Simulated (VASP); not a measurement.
Runs of VASP 6.6.1 on Al4Bi3Sb. The structure is that of space group I-42m (No. 121), or close to it. The cells are those of the table. 

```csv
potentials or basis,cell,gap on the mesh (eV),pressure (GPa),largest force (eV/Å)
"VASP PAW PBE potentials, release 64 (Sb, Al, Bi_d)","a = 7.812 Å, angles 131.8, 131.8, 70.5°, 8 atoms",none,(b),0.02
"VASP PAW PBE potentials, release 64 (Sb, Al, Bi_d)","a = 7.966 Å, angles 131.8, 131.8, 70.5°, 8 atoms",none,-2.1,0.01
"VASP PAW PBE potentials, release 64 (Sb_d_GW, Al, Bi_d)","a = 7.653 Å, angles 131.8, 131.8, 70.5°, 8 atoms",0.30,(a),0.01
"VASP PAW PBE potentials, release 64 (Sb_d_GW, Al, Bi_d)","a = 7.733 Å, angles 131.8, 131.8, 70.5°, 8 atoms",0.10,1.3,0.01
"VASP PAW PBE potentials, release 64 (Sb, Al, Bi_d)","a = 7.890 Å, angles 131.8, 131.8, 70.5°, 8 atoms",none,-1.1,0.01
```

Alike in all rows: task single point; level PBE; no spin polarisation; k mesh 6 × 6 × 6; cutoff (eV) 500; smearing fermi-dirac 0.02 eV.

Problem. Estimate the missing entries.

Solution. (a) 2.9; (b) 0.0.

Caveats: spin-orbit coupling is left out, which moves the levels of the heavy elements.

A k mesh can miss the band edges, and the runs leave out spin-orbit coupling on Bi, Sb.

A gap of «none» marks levels without a gap at the run's occupations.

The runs don't all hold the same shells in valence.

Run times: 5 timed runs behind this (PBE single point; inputs of 8 atoms) took 3.5 to 8.2 min of wall time each (median 3.6 min), on one MPI rank of various AMD EPYC and Intel Xeon processors. Launch command: `mpirun -np 1 vasp_std > vasp.out`. The hosts were shared with other jobs, which can slow a run.
